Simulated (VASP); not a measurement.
Wanted: the native input for a VASP 6.6.1 run.

| Quantity | Value |
| --- | --- |
| Task | single point |
| Functional | r2SCAN |
| Potentials or basis | VASP PAW PBE potentials, release 64 (Sr_sv, Ti_sv, O) |
| Cutoff | 520 eV |
| k mesh | 1 × 1 × 1 |
| Occupations | fermi-dirac, width 0.05 eV |
| Spin | no spin polarisation |
| Dipole correction | no |
| Further INCAR settings | LREAL = Auto; ALGO = Normal; EDIFF = 1e-06; NBANDS = 186 |

Crystal: SrTiO3.

```
CELL_PARAMETERS angstrom
7.78282 0.00000 0.00000
0.00000 7.78282 0.00000
0.00000 0.00000 7.78282
ATOMIC_POSITIONS crystal
Sr 0.00000 0.00000 0.00000
Sr 0.00000 0.00000 0.50000
Sr 0.00000 0.50000 0.00000
Sr 0.00000 0.50000 0.50000
Sr 0.50000 0.00000 0.00000
Sr 0.50000 0.00000 0.50000
Sr 0.50000 0.50000 0.00000
Sr 0.50000 0.50000 0.50000
Ti 0.25000 0.25000 0.25000
Ti 0.25000 0.25000 0.75000
Ti 0.25000 0.75000 0.25000
Ti 0.25000 0.75000 0.75000
Ti 0.75000 0.25000 0.25000
Ti 0.75000 0.25000 0.75000
Ti 0.75000 0.75000 0.25000
Ti 0.75000 0.75000 0.75000
O 0.25000 0.25000 0.00000
O 0.25000 0.25000 0.50000
O 0.25000 0.75000 0.00000
O 0.25000 0.75000 0.50000
O 0.75000 0.25000 0.00000
O 0.75000 0.25000 0.50000
O 0.75000 0.75000 0.00000
O 0.75000 0.75000 0.50000
O 0.00000 0.25000 0.25000
O 0.00000 0.25000 0.75000
O 0.00000 0.75000 0.25000
O 0.00000 0.75000 0.75000
O 0.50000 0.25000 0.25000
O 0.50000 0.25000 0.75000
O 0.50000 0.75000 0.25000
O 0.50000 0.75000 0.75000
O 0.25000 0.00000 0.25000
O 0.25000 0.00000 0.75000
O 0.25000 0.50000 0.25000
O 0.25000 0.50000 0.75000
O 0.75000 0.00000 0.25000
O 0.75000 0.00000 0.75000
O 0.75000 0.50000 0.25000
O 0.75000 0.50000 0.75000
```

One way to write it, as run:

POSCAR

```
SrTiO3
1.0
    7.7828210000      0.0000000000      0.0000000000
    0.0000000000      7.7828210000      0.0000000000
    0.0000000000      0.0000000000      7.7828210000
Sr Ti O
8 8 24
Direct
    0.0000000000      0.0000000000      0.0000000000
    0.0000000000      0.0000000000      0.5000000000
    0.0000000000      0.5000000000      0.0000000000
    0.0000000000      0.5000000000      0.5000000000
    0.5000000000      0.0000000000      0.0000000000
    0.5000000000      0.0000000000      0.5000000000
    0.5000000000      0.5000000000      0.0000000000
    0.5000000000      0.5000000000      0.5000000000
    0.2500000000      0.2500000000      0.2500000000
    0.2500000000      0.2500000000      0.7500000000
    0.2500000000      0.7500000000      0.2500000000
    0.2500000000      0.7500000000      0.7500000000
    0.7500000000      0.2500000000      0.2500000000
    0.7500000000      0.2500000000      0.7500000000
    0.7500000000      0.7500000000      0.2500000000
    0.7500000000      0.7500000000      0.7500000000
    0.2500000000      0.2500000000      0.0000000000
    0.2500000000      0.2500000000      0.5000000000
    0.2500000000      0.7500000000      0.0000000000
    0.2500000000      0.7500000000      0.5000000000
    0.7500000000      0.2500000000      0.0000000000
    0.7500000000      0.2500000000      0.5000000000
    0.7500000000      0.7500000000      0.0000000000
    0.7500000000      0.7500000000      0.5000000000
    0.0000000000      0.2500000000      0.2500000000
    0.0000000000      0.2500000000      0.7500000000
    0.0000000000      0.7500000000      0.2500000000
    0.0000000000      0.7500000000      0.7500000000
    0.5000000000      0.2500000000      0.2500000000
    0.5000000000      0.2500000000      0.7500000000
    0.5000000000      0.7500000000      0.2500000000
    0.5000000000      0.7500000000      0.7500000000
    0.2500000000      0.0000000000      0.2500000000
    0.2500000000      0.0000000000      0.7500000000
    0.2500000000      0.5000000000      0.2500000000
    0.2500000000      0.5000000000      0.7500000000
    0.7500000000      0.0000000000      0.2500000000
    0.7500000000      0.0000000000      0.7500000000
    0.7500000000      0.5000000000      0.2500000000
    0.7500000000      0.5000000000      0.7500000000
```

INCAR.step1

```
ALGO     = Normal         # electronic algorithm
EDIFF    = 1E-4           # SCF threshold, eV
ENCUT    = 520            # plane-wave cutoff, eV
GGA      = PE             # functional
ISMEAR   = -1             # smearing method
LASPH    = T              # aspherical terms in the spheres
LCHARG   = F              # write CHGCAR
LREAL    = Auto         
LWAVE    = T              # write WAVECAR
NBANDS   = 186            # bands
NELM     = 60             # most SCF steps
PREC     = Accurate       # precision mode
SIGMA    = 0.05           # smearing width, eV
```

INCAR.step2

```
ALGO     = Normal         # electronic algorithm
EDIFF    = 1E-6           # SCF threshold, eV
ENCUT    = 520            # plane-wave cutoff, eV
ISIF     = 2              # what is computed and relaxed
ISMEAR   = -1             # smearing method
ISTART   = 1            
LASPH    = T              # aspherical terms in the spheres
LCHARG   = F              # write CHGCAR
LMIXTAU  = T            
LREAL    = Auto         
LWAVE    = F              # write WAVECAR
METAGGA  = R2SCAN         # meta-GGA
NBANDS   = 186            # bands
NELM     = 60             # most SCF steps
PREC     = Accurate       # precision mode
SIGMA    = 0.05           # smearing width, eV
```

KPOINTS

```
k-points
0
Gamma
  1 1 1
```

Potentials or basis: VASP PAW PBE potentials, release 64 (Sr_sv, Ti_sv, O).

Command:

```sh
$ cat potpaw_PBE.64/Sr_sv/POTCAR potpaw_PBE.64/Ti_sv/POTCAR potpaw_PBE.64/O/POTCAR > POTCAR
$ cp INCAR.step1 INCAR
$ mpirun -np 1 vasp_gam > vasp.out
$ cp INCAR.step2 INCAR
$ mpirun -np 1 vasp_gam > vasp.out
```

It gave:

```yaml
Pressure: 5.8 GPa
Band_gap_on_the_k_mesh: 1.91 eV
```

Caveat: the k points lie up to 0.81 Å⁻¹ apart, too coarse for converged energies, forces and pressures; the PAW data sets were made with another functional, which shifts forces and pressure a little; an odd mesh through Γ misses points on the zone boundary, where band edges can lie.

Run time: 8.5 min on 1 thread of Intel(R) Xeon(R) Platinum 8488C (Sapphire Rapids) (shared host), peak memory 0.56 GiB.
